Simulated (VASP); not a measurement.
# Hg (Im-3m) in VASP: single point with PBE

Aim: the single point of Hg with PBE.

Everything below comes from runs of VASP 6.6.1. Logs are shortened: lines on timing, memory, paths and dates and some standing lists are left out, and cuts for length are marked.

### Step 1. The cell of the first run

The structure is cubic, space group Im-3m (No. 229). The conventional cell has a = 3.894 Å, b = 3.894 Å, c = 3.894 Å, α = 90.00°, β = 90.00°, γ = 90.00°. Hg (site symmetry m-3m) has 14 Hg at 3.37 to 3.89 Å within 4.4 Å.

### Step 2. Single point, PBE

File INCAR:

```
SYSTEM = Hg
ALGO     = Normal         ! electronic algorithm
EDIFF    = 1E-6           ! SCF threshold, eV
ENCUT    = 500            ! plane-wave cutoff, eV
GGA      = PE             ! functional
GGA_COMPAT= .FALSE.      
ISIF     = 2              ! what is computed and relaxed
ISMEAR   = -1             ! smearing method
LASPH    = .TRUE.         ! aspherical terms in the spheres
LCHARG   = .FALSE.        ! write CHGCAR
LREAL    = .FALSE.        ! projectors in reciprocal space
LWAVE    = .FALSE.        ! write WAVECAR
NBANDS   = 12             ! bands
NELM     = 120            ! most SCF steps
PREC     = Accurate       ! precision mode
SIGMA    = 0.05           ! smearing width, eV
```

File KPOINTS:

```
k-points
0
G
  15 15 15
  0 0 0
```

File POSCAR:

```
Hg
1.0
   -1.9468057421      1.9468057421      1.9468057421
    1.9468057421     -1.9468057421      1.9468057421
    1.9468057421      1.9468057421     -1.9468057421
Hg
1
Direct
    0.0000000000      0.0000000000      0.0000000000
```

Potentials or basis: VASP PAW PBE potentials, release 64 (Hg).

Run with:

```
$ cat potpaw_PBE.64/Hg/POTCAR > POTCAR
$ mpirun -np 1 vasp_std > vasp.out
```

OUTCAR:

```text
SYSTEM = Hg
   EDIFF = 1E-6
   ENCUT = 500
   GGA = PE
   ISIF = 2
   ISMEAR = -1
   LASPH = .TRUE.
   LREAL = .FALSE.
   NELM = 120
   PREC = Accurate

 ion  position               nearest neighbor table
   1  0.000  0.000  0.000-

  LATTYP: Found a body centered cubic cell.
 ALAT       =     3.8936114842

  Lattice vectors:

 A1 = (  -1.9468057421,   1.9468057421,   1.9468057421)
 A2 = (   1.9468057421,  -1.9468057421,   1.9468057421)
 A3 = (   1.9468057421,   1.9468057421,  -1.9468057421)

Analysis of symmetry for initial positions (statically):
=====================================================================
 Subroutine PRICEL returns:
 Original cell was already a primitive cell.

 Routine SETGRP: Setting up the symmetry group for a
 body centered cubic supercell.

 Subroutine GETGRP returns: Found 48 space group operations
 (whereof 48 operations were pure point group operations)
 out of a pool of 48 trial point group operations.

The static configuration has the point symmetry O_h .

Analysis of symmetry for dynamics (positions and initial velocities):
=====================================================================
 Subroutine PRICEL returns:
 Original cell was already a primitive cell.

 Routine SETGRP: Setting up the symmetry group for a
 body centered cubic supercell.

 Subroutine GETGRP returns: Found 48 space group operations
 (whereof 48 operations were pure point group operations)
 out of a pool of 48 trial point group operations.

The dynamic configuration has the point symmetry O_h .

 Subroutine INISYM returns: Found 48 space group operations
 (whereof 48 operations are pure point group operations),
 and found     1 'primitive' translations

----------------------------------------------------------------------------------------

                                     Primitive cell

  volume of cell :      29.5140

  direct lattice vectors                    reciprocal lattice vectors
    -1.946805742  1.946805742  1.946805742     0.000000000  0.256830966  0.256830966
     1.946805742 -1.946805742  1.946805742     0.256830966  0.000000000  0.256830966
     1.946805742  1.946805742 -1.946805742     0.256830966  0.256830966  0.000000000

  length of vectors
     3.371966458  3.371966458  3.371966458     0.363213836  0.363213836  0.363213836

  position of ions in fractional coordinates (direct lattice)
[... 82 lines left out ...]
   NFREE  =      0    steps in history (QN), initial steepest desc. (CG)
   ISIF   =      2    stress and relaxation
   ISYM   =      2    0-nonsym 1-usesym 2-fastsym
   POTIM  = 0.5000    time-step for ionic-motion
   TEBEG  =    0.0;   TEEND  =   0.0 temperature during run
   PSTRESS=    0.0 pullay stress
   NELECT =      12.0000    total number of electrons
   NUPDOWN=      -1.0000    fix difference up-down
   EMIN   =  10.00;   EMAX   =-10.00  energy-range for DOS
   EFERMI =   0.00;   METHOD = LEGACY
   ISMEAR =    -1;   SIGMA  =   0.05  broadening in eV -4-tet -1-fermi 0-gaus
   EFERMI_NEDOS =   21; number of points for ismear=-14 and -15
   IALGO  =     38    algorithm
   IMIX   =      4    mixing-type and parameters
     AMIX     =   0.40;   BMIX     =  1.00
     AMIX_MAG =   1.60;   BMIX_MAG =  1.00
  volume/ion in A,a.u.               =      29.51       199.17
  Fermi-wavevector in a.u.,A,eV,Ry     =   1.212810  2.291878 20.012907  1.470907
  Thomas-Fermi vector in A             =   2.348282
   LORBIT       =      0    0 simple, 1 ext, 2 COOP (PROOUT), +10 PAW based schemes
   GGA     = PE    functional components
   LHFCALC =     F    Hartree Fock is set to
   AEXX    =    0.0000 exact exchange contribution
   IVDW    =     0    specifies the selected vdW correction
   LEPSILON=     F    determine dielectric tensor
   LRPA    =     F    only Hartree local field effects (RPA)
 non-spin polarized calculation
  energy-cutoff  :      500.00
  volume of cell :       29.51
 maximum number of plane-waves:       767
 NGX is ok and might be reduce to    28

 number of electron      11.9999998 magnetization

 Free energy of the ion-electron system (eV)
  ---------------------------------------------------
  ext. energy  EPLUGINS =         0.00000000
  ---------------------------------------------------
  free energy    TOTEN  =        -0.18228547 eV

  energy without entropy =       -0.18122297  energy(sigma->0) =       -0.18175422

 E-fermi :   1.1684     XC(G=0):  -9.6544

 val. band max:        1.0880617033   @ k =   0.4667   0.0000   0.0000
 cond. band min:       1.2163002591   @ k =  -0.4667   0.4667   0.0667
 fundamental gap:      0.1282385558
 Fermi energy:         1.1683872332

 k-point     1 :       0.0000    0.0000    0.0000
  band No.  band energies     occupation
      1      -6.2135      2.00000
      2      -5.2961      2.00000
      3      -5.2961      2.00000
      4      -5.2961      2.00000
      5      -4.7218      2.00000
      6      -4.7218      2.00000
      7      14.6556      0.00000
      8      14.6556      0.00000
      9      14.6556      0.00000
     10      15.6104      0.00000
     11      15.6104      0.00000
     12      15.6104      0.00000
[... 331 lines left out ...]
 k-point    24 :       0.4000    0.2000    0.0000
  band No.  band energies     occupation
      1      -5.6109      2.00000
      2      -5.3855      2.00000
      3      -4.8598      2.00000
      4      -4.7572      2.00000
      5      -4.5228      2.00000
      6      -0.2721      2.00000
      7       1.6997      0.00005
      8       5.9294      0.00000
      9      10.0372      0.00000
     10      15.4620      0.00000
     11      18.3586      0.00000
     12      18.5079      0.00000

 [... further k-points ...]

------------------------ aborting loop because EDIFF is reached ----------------------------------------

  FORCE on cell =-STRESS in cart. coord.  units (eV):
  Direction    XX          YY          ZZ          XY          YZ          ZX
  --------------------------------------------------------------------------------------
  -------------------------------------------------------------------------------------
  Total        0.0071841      0.0071841      0.0071841     -0.0000000      0.0000000     -0.0000000
  in kB        0.3899905      0.3899905      0.3899905     -0.0000000      0.0000000     -0.0000000
  external PRESSURE =       0.3899905 kB  Pullay stress =       0.0000000 kB

 VOLUME and BASIS-vectors are now :
 -----------------------------------------------------------------------------
  energy-cutoff  :      500.00
  volume of cell :       29.51
      direct lattice vectors                 reciprocal lattice vectors
    -1.946805742  1.946805742  1.946805742     0.000000000  0.256830966  0.256830966
     1.946805742 -1.946805742  1.946805742     0.256830966  0.000000000  0.256830966
     1.946805742  1.946805742 -1.946805742     0.256830966  0.256830966  0.000000000

 POSITION                                       TOTAL-FORCE (eV/Angst)
 -----------------------------------------------------------------------------------
      0.00000      0.00000      0.00000         0.000000     -0.000000      0.000000
 -----------------------------------------------------------------------------------
    total drift:                                0.000000      0.000000      0.000000

  FREE ENERGIE OF THE ION-ELECTRON SYSTEM (eV)
  ---------------------------------------------------
  free  energy   TOTEN  =        -0.1822854654 eV

  energy  without entropy=       -0.1812229651  energy(sigma->0) =       -0.18175422
```

Run time: 27 s. Hardware: 1 thread of AMD EPYC 7R13 (Zen 3), shared host; peak memory 0.15 GiB.

Results:

```
Free energy            : -0.1823 eV
Pressure               : 0.0 GPa
Band gap on the k mesh : zero (bands 6 and 7 overlap by 1.76 eV)
```

Levels at points of the mesh, in eV from the Fermi level:
```tsv
k point	band 2	band 3	band 4	band 5	band 6	band 7	band 8	band 9	band 10	band 11
(0.00, 0.00, 0.00)	-6.46	-6.46	-6.46	-5.89	-5.89	13.49	13.49	13.49	14.44	14.44
```

Caveat: spin-orbit coupling is left out, which moves the levels of the heavy elements.

The gap in the log of VASP goes by the Fermi energy; the results here count the filled bands.